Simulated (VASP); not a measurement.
Write the native input for VASP 6.6.1 that does the following.

| Quantity | Value |
| --- | --- |
| Task | single point |
| Functional | PBE |
| Potentials or basis | VASP PAW PBE potentials, release 64 (Rh_pv) |
| Cutoff | 500 eV |
| k mesh | 30 × 30 × 16 |
| Occupations | gaussian, width 0.15 eV |
| Spin | no spin polarisation |
| Dipole correction | no |
| Further INCAR settings | ALGO = Normal; EDIFF = 1e-06; NBANDS = 22 |

The structure of Rh lies in POSCAR:

```
Rh
1.0
    2.9351901052      0.0000000000      0.0000000000
   -1.4675950526      2.5419491961      0.0000000000
    0.0000000000      0.0000000000      3.7787428866
Rh
2
Direct
    0.6666666667      0.3333333333      0.7500000000
    0.3333333333      0.6666666667      0.2500000000
```

This isn't the form of Rh at room conditions, which is fcc.

This cell differs from its parent crystal: ratio of the length along z to the lengths across it x 0.8, volume and fractional coordinates fixed.

These files were run (other wordings do the same):

INCAR

```
SYSTEM = Rh
PREC = Accurate
ENCUT = 500
EDIFF = 1E-6
ISMEAR = 0
SIGMA = 0.15
LREAL = .False.
LASPH = .True.
NELM = 120
ALGO = Normal
ISIF = 2
LWAVE = .False.
LCHARG = .True.
GGA = PE
LELF = .True.
LVHAR = .True.
NBANDS = 22
GGA_COMPAT = .False.
```

KPOINTS

```
regular mesh
0
Gamma
  30 30 16
  0 0 0
```

Potentials or basis: VASP PAW PBE potentials, release 64 (Rh_pv).

The run is started by

```sh
$ cat potpaw_PBE.64/Rh_pv/POTCAR > POTCAR
$ mpirun -np 1 vasp_std > vasp.out
```

It gave:

```
Pressure               : 13.2 GPa
Band gap on the k mesh : zero (bands 15 and 16 overlap by 1.20 eV)
```

Caveat: the stress differs along the axes, from -0 to 40 GPa.

Run time: 9.2 min on 1 thread of Oxide Virtual Turin-like Processor (shared host), peak memory 0.42 GiB.
